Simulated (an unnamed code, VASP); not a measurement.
**Ni3I in VASP and in the unnamed code**

```
CELL_PARAMETERS angstrom
4.12243 0.00000 0.00000
0.00000 4.12243 0.00000
0.00000 0.00000 4.12243
ATOMIC_POSITIONS crystal
Ni 0.00000 0.50000 0.50000
Ni 0.50000 0.00000 0.50000
Ni 0.50000 0.50000 0.00000
I 0.00000 0.00000 0.00000
```

Alike in both runs: task relaxation of cell and atoms; functional PBE; k mesh 4 × 4 × 4; occupations gaussian, width 0.1 eV; collinear spin.

|  | VASP | unnamed code |
| --- | --- | --- |
| version | VASP 6.6.1 | unnamed code |
| potentials or method | VASP PAW PBE potentials, release 64 (Ni, I), cutoff 600 eV | scalar-relativistic, plane waves, PAW |
| valence electrons in the cell | 37 | 71 |

The unnamed code gave:

| Property | Result |
| --- | --- |
| gap on the k mesh at the Fermi level, each at its own relaxed structure (eV) | none |
| net moment per atom (μB) | 0.22 |
| size of the moment on the site where the two differ most (μB) | 0.29 |
| relaxed volume (Å³/atom) | 13.85 |
| relaxed cell length with the largest relative difference (Å) | 3.813 |

Question: What did VASP give for the same quantities?

Answer: gap on the k mesh at the Fermi level, each at its own relaxed structure (eV): none; net moment per atom (μB): 0.20; size of the moment on the site where the two differ most (μB): 0.26; relaxed volume (Å³/atom): 13.85; relaxed cell length with the largest relative difference (Å): 3.812.

Site moments also hang on the region over which each program counts them. A gap of «none» marks a metal or a gap that the smearing closes. VASP's potentials hold 37 valence electrons a cell and the unnamed code's 71, so a difference there can come from the potentials and not from the codes.

The k mesh is coarse, so the values compare programs but aren't converged. Spin-orbit coupling is off throughout. Noted on VASP's run: the volume moved by over 15 %.

Time and hardware:

|  | VASP | unnamed code |
| --- | --- | --- |
| wall time | not given | 37 s |
| run on | 1 core | 1 thread |
| processor | AMD EPYC 9R45 (Zen 5) | Arm Neoverse V1 |
| launch command | `mpirun -np 1 vasp_std > vasp.out` | `dft run input.yaml --threads 1 --pin off --max-ram 2560MiB --backend cpu --events-out ev --progress --plain --runs-dir out` |

Each time is that of a single run on a shared host, so it is rough. The unnamed code's time covers its whole relaxation, of 6 steps. The unnamed code was a development build.
